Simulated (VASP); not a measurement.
Wanted: the native input for a VASP 6.6.1 run.

```
Task                   : relaxation of cell and atoms
Functional             : PBE
Potentials or basis    : VASP PAW PBE potentials, release 64 (Sc_sv, Al, As)
Cutoff                 : 600 eV
k mesh                 : 10 × 10 × 4
Occupations            : gaussian, width 0.1 eV
Spin                   : no spin polarisation
Dipole correction      : no
Further INCAR settings : ALGO = Fast; EDIFF = 1e-06; IBRION = 2; EDIFFG = -0.01; NSW = 100; ISIF = 3
```

The structure of ScAl4As lies in POSCAR:

```
ScAl4As
1.0
    3.7680131356      0.0000000000      0.0000000000
    0.0000000000      3.7680131356      0.0000000000
    0.0000000000      0.0000000000      9.9990356172
Sc Al As
1 4 1
Direct
    0.5000000000      0.5000000000      0.5000000000
    0.0000000000      0.0000000000      0.5000000000
    0.0000000000      0.0000000000      0.7497952388
    0.0000000000      0.0000000000      0.2502047612
    0.5000000000      0.5000000000      0.0000000000
    0.0000000000      0.0000000000      0.0000000000
```

The cell was generated, and may not be a known phase.

These files were run (other wordings do the same):

INCAR

```
PREC = Accurate ; ENCUT = 600
EDIFF = 1E-6 ; ISMEAR = 0
SIGMA = 0.1 ; LREAL = False
LASPH = True ; NELM = 60
ALGO = Fast ; ISIF = 3
LWAVE = False ; LCHARG = False
GGA = PE ; IBRION = 2
NSW = 100 ; EDIFFG = -0.01
```

KPOINTS

```
Automatic mesh
0
Gamma
  10 10 4
```

Potentials or basis: VASP PAW PBE potentials, release 64 (Sc_sv, Al, As).

Command:

```bash
$ cat potpaw_PBE.64/Sc_sv/POTCAR potpaw_PBE.64/Al/POTCAR potpaw_PBE.64/As/POTCAR > POTCAR
$ mpirun -np 1 vasp_std > vasp.out
```

Results of the run:

```
Relaxed volume                        : 23.58 Å³/atom
Relaxed cell                          : a = 3.754 Å, b = 3.754 Å, c = 10.039 Å, α = 90.00°, β = 90.00°, γ = 90.00°
Space group after relaxing (to 0.1 Å) : P4/mmm (No. 123)
Energy gained by relaxing             : 1.8 meV/atom
Ionic steps                           : 4
Pressure after relaxing               : 0.0 GPa
Largest force after relaxing          : 0.003 eV/Å
Band gap on the k mesh                : zero (bands 14 and 15 overlap by 2.67 eV)
```

It took 5.5 min on 1 thread of Intel(R) Xeon(R) 6975P-C (Granite Rapids), with other jobs on the host, peak memory 0.43 GiB.
